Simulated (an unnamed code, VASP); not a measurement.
SnO2 in VASP and in the unnamed code

File INCAR:

```
ALGO = Normal
EDIFF = 1E-6
ENCUT = 520
GGA = PE
ISIF = 2
ISMEAR = 0
LASPH = T
LCHARG = T
LELF = T
LREAL = F
LVHAR = T
LWAVE = F
NBANDS = 35
NELM = 80
PREC = Accurate
SIGMA = 0.05
```

KPOINTS

```
k-points
0
Gamma
  6 6 8
```

POSCAR

```
SnO2
1.0
    4.9352961424      0.0000000000      0.0000000000
    0.0000000000      4.9353101105      0.0000000000
    0.0000000000      0.0000000000      3.0983789182
Sn O
2 4
Direct
    0.5000000000      0.5000000000      0.5000000000
    0.0000000000      0.0000000000      0.0000000000
    0.2772793161      0.2773372085      0.0000000000
    0.7772793161      0.2226627915      0.5000000000
    0.2227206839      0.7773372085      0.5000000000
    0.7227206839      0.7226627915      0.0000000000
```

Input for the unnamed code:

```yaml
crystal:
  lattice:
    - [4.9352961424, 0.0, 0.0]
    - [0.0, 4.9353101105, 0.0]
    - [0.0, 0.0, 3.0983789182]
  atoms:
    - { symbol: Sn, position: [0.5, 0.5, 0.5] }
    - { symbol: Sn, position: [0.0, 0.0, 0.0] }
    - { symbol: O, position: [0.2772793161, 0.2773372085, 0.0] }
    - { symbol: O, position: [0.7772793161, 0.2226627915, 0.5] }
    - { symbol: O, position: [0.2227206839, 0.7773372085, 0.5] }
    - { symbol: O, position: [0.7227206839, 0.7226627915, 0.0] }
basis:
  ecutwfc: 520.0
kpoints:
  mp_grid: { grid: [6, 6, 8] }
hamiltonian:
  xc: pbe
  pseudopotentials: { kind: paw, paw: { folder: soft_1 } }
scf:
  occupations: { method: gaussian, width: 0.05 }
output:
  forces: true
  stress: true
  eigenvalues: true
  write_density: true
  write_potential: true
  elf: true
  volumetric_format: npy
```

Alike in both runs: task single point; functional PBE; k mesh 6 × 6 × 8; occupations gaussian, width 0.05 eV; no spin polarisation.

```csv
,VASP,unnamed code
version,VASP 6.6.1,unnamed code
potentials or method,"VASP PAW PBE potentials, release 64 (Sn_d, O)","scalar-relativistic, plane waves, PAW"
plane-wave cutoff (eV),520,520
valence electrons in the cell,52,52
```

VASP gave:

| Quantity | Value |
| --- | --- |
| gap on the k mesh at the Fermi level (eV) | 0.12 |
| least direct gap on the mesh (eV) | 0.22 |
| pressure (GPa) | 3.3 |
| traceless stress, the component that is largest in VASP (GPa) | 5.48 |
| rms of the force components (eV/Å) | 1.551 |

Question: Which values does the unnamed code return?

Answer: gap on the k mesh at the Fermi level (eV): 0.12; least direct gap on the mesh (eV): 0.20; pressure (GPa): 2.8; traceless stress, the component that is largest in VASP (GPa): 5.65; rms of the force components (eV/Å): 1.535.

Atom by atom the forces differ by 0.016 eV/Å (rms over components). With one functional, cell and mesh, what is left measures potentials, basis and numerics.

How long it took:

|  | VASP | unnamed code |
| --- | --- | --- |
| wall time | not given | 3.6 s |
| run on | 1 core | 2 threads |
| processor | Intel Xeon 6975P-C (Granite Rapids) | AMD EPYC 9R45 (Zen 5) |
| launch command | `mpirun -np 1 vasp_std > vasp.out` | `dft run input.yaml --threads 2 --pin off --max-ram 4096MiB --backend cpu --events-out ev --progress --plain --runs-dir out` |

Each time is that of a single run on a host shared with other jobs, which can slow it. A time includes anything else that the run computed. The unnamed code was a development build. These times show the scale of the cost.
